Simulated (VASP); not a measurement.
# Ti in VASP: single point with LDA

Aim: the single point of Ti with LDA.

All numbers are computed with VASP 6.6.1; they aren't measurements. Logs are shortened: lines on timing, memory, paths and dates and some standing lists are left out, and cuts for length are marked.

## Step 1: The cell of the first run

The cell holds a slab with vacuum, 3 atoms: a = 2.874 Å, b = 2.874 Å, c = 28.240 Å, α = 90.00°, β = 90.00°, γ = 120.00°.

## Step 2: Single point, LDA

File INCAR:

```
  PREC = Accurate
  ENCUT = 400
  EDIFF = 1E-6
  ISMEAR = 1
  SIGMA = 0.1
  LREAL = F
  LASPH = T
  NELM = 120
  ALGO = Normal
  ISIF = 2
  LWAVE = F
  LCHARG = F
  LDIPOL = T
  IDIPOL = 3
  DIPOL = 0.5 0.5 0.326
  GGA = CA
  NBANDS = 25
  GGA_COMPAT = F
  NELMDL = -8
```

File KPOINTS:

```
Automatic mesh
0
Gamma
  15 15 1
```

File POSCAR:

```
Ti
1.0
    2.8738533663      0.0000000000      0.0000000000
   -1.4369266831      2.4888300219      0.0000000000
    0.0000000000      0.0000000000     28.2400311773
Ti
3
Direct
    0.6666666667      0.3333333333      0.2478750805
    0.3333333333      0.6666666667      0.3231347597
    0.6666666667      0.3333333333      0.4065247643
```

Potentials or basis: VASP PAW LDA potentials, release 64 (Ti_sv).

Command:

```
$ cat potpaw_LDA.64/Ti_sv/POTCAR > POTCAR
$ mpirun -np 1 vasp_std > vasp.out
```

OUTCAR:

```text
PREC = Accurate
   ENCUT = 400
   EDIFF = 1E-6
   ISMEAR = 1
   LREAL = F
   LASPH = T
   NELM = 120
   ISIF = 2
   GGA = CA
   NELMDL = -8

 ion  position               nearest neighbor table
   1  0.667  0.333  0.248-   2 2.70   2 2.70   2 2.70
   2  0.333  0.667  0.323-   1 2.70   1 2.70   1 2.70   3 2.88   3 2.88   3 2.88
   3  0.667  0.333  0.407-   2 2.88   2 2.88   2 2.88

  LATTYP: Found a hexagonal cell.
 ALAT       =     2.8738533663
 C/A-ratio  =     9.8265386496

  Lattice vectors:

 A1 = (   2.8738533663,   0.0000000000,   0.0000000000)
 A2 = (  -1.4369266831,   2.4888300219,   0.0000000000)
 A3 = (   0.0000000000,   0.0000000000,  28.2400311773)

Analysis of symmetry for initial positions (statically):
=====================================================================
 Subroutine PRICEL returns:
 Original cell was already a primitive cell.

 Routine SETGRP: Setting up the symmetry group for a
 hexagonal supercell.

 Subroutine GETGRP returns: Found  6 space group operations
 (whereof  6 operations were pure point group operations)
 out of a pool of 24 trial point group operations.

The static configuration has the point symmetry C_3v.

Analysis of symmetry for dynamics (positions and initial velocities):
=====================================================================
 Subroutine PRICEL returns:
 Original cell was already a primitive cell.

 Routine SETGRP: Setting up the symmetry group for a
 hexagonal supercell.

 Subroutine GETGRP returns: Found  6 space group operations
 (whereof  6 operations were pure point group operations)
 out of a pool of 24 trial point group operations.

The dynamic configuration has the point symmetry C_3v.

 Subroutine INISYM returns: Found  6 space group operations
 (whereof  6 operations are pure point group operations),
 and found     1 'primitive' translations

----------------------------------------------------------------------------------------

                                     Primitive cell

  volume of cell :     201.9877

  direct lattice vectors                    reciprocal lattice vectors
     2.873853366  0.000000000  0.000000000     0.347964865  0.200897609  0.000000000
    -1.436926683  2.488830022  0.000000000     0.000000000  0.401795218  0.000000000
     0.000000000  0.000000000 28.240031177     0.000000000  0.000000000  0.035410726

  length of vectors
     2.873853366  2.873853366 28.240031177     0.401795218  0.401795218  0.035410726

  position of ions in fractional coordinates (direct lattice)
     0.666666667  0.333333333  0.247875081
     0.333333333  0.666666667  0.323134760
     0.666666667  0.333333333  0.406524764

  ion indices of the primitive-cell ions
   primitive index   ion index
                 1           1
                 2           2
                 3           3

----------------------------------------------------------------------------------------

 KPOINTS: Automatic mesh

Automatic generation of k-mesh.
 Grid dimensions read from file:
 generate k-points for:   15   15    1

 Generating k-lattice:

  Cartesian coordinates                     Fractional coordinates (reciprocal lattice)
     0.023197658  0.013393174  0.000000000     0.066666667 -0.000000000  0.000000000
     0.000000000  0.026786348  0.000000000     0.000000000  0.066666667  0.000000000
     0.000000000  0.000000000  0.035410726     0.000000000  0.000000000  1.000000000

  Length of vectors
     0.026786348  0.026786348  0.035410726

  Shift w.r.t. Gamma in fractional coordinates (k-lattice)
     0.000000000  0.000000000  0.000000000

 Subroutine IBZKPT returns following result:
 ===========================================

 Found     27 irreducible k-points:

 Following reciprocal coordinates:
            Coordinates               Weight
  0.000000  0.000000  0.000000      1.000000
  0.066667 -0.000000  0.000000      6.000000
  0.133333  0.000000  0.000000      6.000000
  0.200000  0.000000  0.000000      6.000000
  0.266667  0.000000  0.000000      6.000000
  0.333333  0.000000  0.000000      6.000000
[... 16 lines left out ...]
  0.333333  0.200000  0.000000     12.000000
  0.400000  0.200000  0.000000      6.000000
 [... further k-points ...]
   k-points           NKPTS =     27   k-points in BZ     NKDIM =     27   number of bands    NBANDS=     25
   number of dos      NEDOS =    301   number of ions     NIONS =      3
   total plane-waves  NPLWV =  76800
   dimension x,y,z NGX =    20 NGY =   20 NGZ =  192
   dimension x,y,z NGXF=    40 NGYF=   40 NGZF=  384
   ions per type =               3
   NGX,Y,Z   is equivalent  to a cutoff of  11.57, 11.57, 11.30 a.u.
   NGXF,Y,Z  is equivalent  to a cutoff of  23.14, 23.14, 22.61 a.u.
 SYSTEM =  unknown system
   PREC   = accura    normal or accurate (medium, high low for compatibility)
   ISTART =      0    job   : 0-new  1-cont  2-samecut
   ICHARG =      2    charge: 1-file 2-atom 10-const
   ISPIN  =      1    spin polarized calculation?
   LNONCOLLINEAR =      F non collinear calculations
   LSORBIT =      F    spin-orbit coupling
   LASPH  =      T    aspherical Exc in radial PAW
   ENCUT  =  400.0 eV  29.40 Ry    5.42 a.u.   4.69  4.69 46.05*2*pi/ulx,y,z
   NELM   =    120;   NELMIN=  2; NELMDL= -8     # of ELM steps
   EDIFF  = 0.1E-05   stopping-criterion for ELM
   LREAL  =      F    real-space projection
   EDIFFG = 0.1E-04   stopping-criterion for IOM
   NSW    =      0    number of steps for IOM
   IBRION =     -1    ionic relax: 0-MD 1-quasi-New 2-CG
   NFREE  =      0    steps in history (QN), initial steepest desc. (CG)
   ISIF   =      2    stress and relaxation
   ISYM   =      2    0-nonsym 1-usesym 2-fastsym
   POTIM  = 0.5000    time-step for ionic-motion
   TEBEG  =    0.0;   TEEND  =   0.0 temperature during run
   PSTRESS=    0.0 pullay stress
   NELECT =      36.0000    total number of electrons
   NUPDOWN=      -1.0000    fix difference up-down
   EMIN   =  10.00;   EMAX   =-10.00  energy-range for DOS
   EFERMI =   0.00;   METHOD = LEGACY
   ISMEAR =     1;   SIGMA  =   0.10  broadening in eV -4-tet -1-fermi 0-gaus
   EFERMI_NEDOS =   21; number of points for ismear=-14 and -15
   IALGO  =     38    algorithm
   IMIX   =      4    mixing-type and parameters
     AMIX     =   0.40;   BMIX     =  1.00
     AMIX_MAG =   1.60;   BMIX_MAG =  1.00
  volume/ion in A,a.u.               =      67.33       454.36
  Fermi-wavevector in a.u.,A,eV,Ry     =   0.921299  1.741003 11.548517  0.848792
  Thomas-Fermi vector in A             =   2.046700
   LORBIT       =      0    0 simple, 1 ext, 2 COOP (PROOUT), +10 PAW based schemes
   GGA     = CA    functional components
   LHFCALC =     F    Hartree Fock is set to
   AEXX    =    0.0000 exact exchange contribution
   IVDW    =     0    specifies the selected vdW correction
   LEPSILON=     F    determine dielectric tensor
   LRPA    =     F    only Hartree local field effects (RPA)
 non-spin polarized calculation
 Methfessel and Paxton  Order N= 1 SIGMA  =   0.10
  energy-cutoff  :      400.00
  volume of cell :      201.99
 maximum number of plane-waves:      3705
 NGX is ok and might be reduce to    20

 dipolmoment           0.000000      0.000000      0.004142 electrons x Angstroem

 number of electron      36.0000020 magnetization

 dipolmoment           0.000000      0.000000     -0.001173 electrons x Angstroem

 Free energy of the ion-electron system (eV)
  ---------------------------------------------------
  ext. energy  EPLUGINS =         0.00000000
  ---------------------------------------------------
  free energy    TOTEN  =       -23.55508907 eV

  energy without entropy =      -23.54967015  energy(sigma->0) =      -23.55328276

 E-fermi :  -1.2967     XC(G=0):  -3.7121

 val. band max:       -1.3096079221   @ k =   0.0667   0.0667   0.0000
 cond. band min:      -1.2944398034   @ k =   0.1333   0.1333   0.0000
 fundamental gap:      0.0151681187
 Fermi energy:        -1.2967091974

 k-point     1 :       0.0000    0.0000    0.0000
  band No.  band energies     occupation
      1     -57.3734      2.00000
      2     -57.3217      2.00000
      3     -57.0204      2.00000
      4     -34.2672      2.00000
      5     -34.0583      2.00000
      6     -33.6557      2.00000
[... 17 lines left out ...]
     24      -0.1501     -0.00000
     25      -0.0127     -0.00000

 k-point     2 :       0.0667   -0.0000    0.0000
  band No.  band energies     occupation
      1     -57.3689      2.00000
      2     -57.3169      2.00000
      3     -57.0170      2.00000
      4     -34.2584      2.00000
      5     -34.0571      2.00000
      6     -33.6825      2.00000
[... 17 lines left out ...]
     24      -0.0705     -0.00000
     25      -0.0367     -0.00000

 k-point     3 :       0.1333    0.0000    0.0000
  band No.  band energies     occupation
      1     -57.3563      2.00000
      2     -57.3030      2.00000
      3     -57.0073      2.00000
      4     -34.2338      2.00000
      5     -34.0546      2.00000
      6     -33.7577      2.00000
[... 17 lines left out ...]
     24      -0.0796     -0.00000
     25       0.1607     -0.00000

 k-point     4 :       0.2000    0.0000    0.0000
  band No.  band energies     occupation
      1     -57.3377      2.00000
      2     -57.2824      2.00000
      3     -56.9931      2.00000
      4     -34.1987      2.00000
      5     -34.0555      2.00000
      6     -33.8652      2.00000
[... 17 lines left out ...]
     24       0.1927     -0.00000
     25       0.5265     -0.00000

 k-point     5 :       0.2667    0.0000    0.0000
  band No.  band energies     occupation
      1     -57.3165      2.00000
      2     -57.2585      2.00000
      3     -56.9769      2.00000
      4     -34.1667      2.00000
      5     -34.0680      2.00000
      6     -33.9802      2.00000
[... 17 lines left out ...]
     24       0.5243     -0.00000
     25       0.9481      0.00000

 k-point     6 :       0.3333    0.0000    0.0000
  band No.  band energies     occupation
      1     -57.2960      2.00000
      2     -57.2352      2.00000
      3     -56.9613      2.00000
      4     -34.1750      2.00000
      5     -34.1162      2.00000
      6     -34.0693      2.00000
[... 17 lines left out ...]
     24       1.0038      0.00000
     25       1.2277      0.00000
[... 393 lines left out ...]
 k-point    21 :       0.2000    0.2000    0.0000
  band No.  band energies     occupation
      1     -57.2912      2.00000
      2     -57.2297      2.00000
      3     -56.9577      2.00000
      4     -34.1524      2.00000
      5     -34.0848      2.00000
      6     -34.0605      2.00000
[... 17 lines left out ...]
     24       0.6633     -0.00000
     25       0.9459      0.00000

 k-point    22 :       0.2667    0.2000    0.0000
  band No.  band energies     occupation
      1     -57.2763      2.00000
      2     -57.2124      2.00000
      3     -56.9463      2.00000
      4     -34.1742      2.00000
      5     -34.1223      2.00000
      6     -34.0963      2.00000
[... 17 lines left out ...]
     24       0.9931      0.00000
     25       1.2324      0.00000

 k-point    23 :       0.3333    0.2000    0.0000
  band No.  band energies     occupation
      1     -57.2659      2.00000
      2     -57.2004      2.00000
      3     -56.9385      2.00000
      4     -34.1969      2.00000
      5     -34.1608      2.00000
      6     -34.1057      2.00000
[... 17 lines left out ...]
     24       1.3007      0.00000
     25       1.4918      0.00000

 k-point    24 :       0.4000    0.2000    0.0000
  band No.  band energies     occupation
      1     -57.2623      2.00000
      2     -57.1961      2.00000
      3     -56.9357      2.00000
      4     -34.2054      2.00000
      5     -34.1749      2.00000
      6     -34.1076      2.00000
[... 17 lines left out ...]
     24       1.4305      0.00000
     25       1.6300      0.00000

 [... further k-points ...]

------------------------ aborting loop because EDIFF is reached ----------------------------------------

 vacuum level on the upper side and lower side of the slab       (xc-potential included)        -0.023         0.006

  FORCE on cell =-STRESS in cart. coord.  units (eV):
  Direction    XX          YY          ZZ          XY          YZ          ZX
  --------------------------------------------------------------------------------------
  -------------------------------------------------------------------------------------
  Total       -2.4234316     -2.4234316     -1.5309061     -0.0000000      0.0000000      0.0000000
  in kB      -19.2227860    -19.2227860    -12.1432273     -0.0000000      0.0000000      0.0000000
  external PRESSURE =     -16.8629331 kB  Pullay stress =       0.0000000 kB

 VOLUME and BASIS-vectors are now :
 -----------------------------------------------------------------------------
  energy-cutoff  :      400.00
  volume of cell :      201.99
      direct lattice vectors                 reciprocal lattice vectors
     2.873853366  0.000000000  0.000000000     0.347964865  0.200897609  0.000000000
    -1.436926683  2.488830022  0.000000000     0.000000000  0.401795218  0.000000000
     0.000000000  0.000000000 28.240031177     0.000000000  0.000000000  0.035410726

 POSITION                                       TOTAL-FORCE (eV/Angst)
 -----------------------------------------------------------------------------------
      1.43693      0.82961      7.00000         0.000000      0.000000     -0.030970
     -0.00000      1.65922      9.12534         0.000000     -0.000000      0.576586
      1.43693      0.82961     11.48027        -0.000000      0.000000     -0.545616
 -----------------------------------------------------------------------------------
    total drift:                                0.000000     -0.000000     -0.001950

  FREE ENERGIE OF THE ION-ELECTRON SYSTEM (eV)
  ---------------------------------------------------
  free  energy   TOTEN  =       -23.5550890661 eV

  energy  without entropy=      -23.5496701462  energy(sigma->0) =      -23.55328276

 vacuum level on the upper side and lower side of the slab         3.334         3.364
```

Wall time 3.5 min (1 thread of Intel Xeon 8481C, shared host); peak memory 0.24 GiB.

What came out:

```yaml
Free_energy: -23.5551 eV
Largest_force: 0.577 eV/Å
Band_gap_on_the_k_mesh: zero (bands 18 and 19 overlap by 0.92 eV)
```

Forces in eV/Å, atoms in the order of the input:
```
Ti   0.000  0.000 -0.031
Ti   0.000  0.000  0.577
Ti   0.000  0.000 -0.546
```
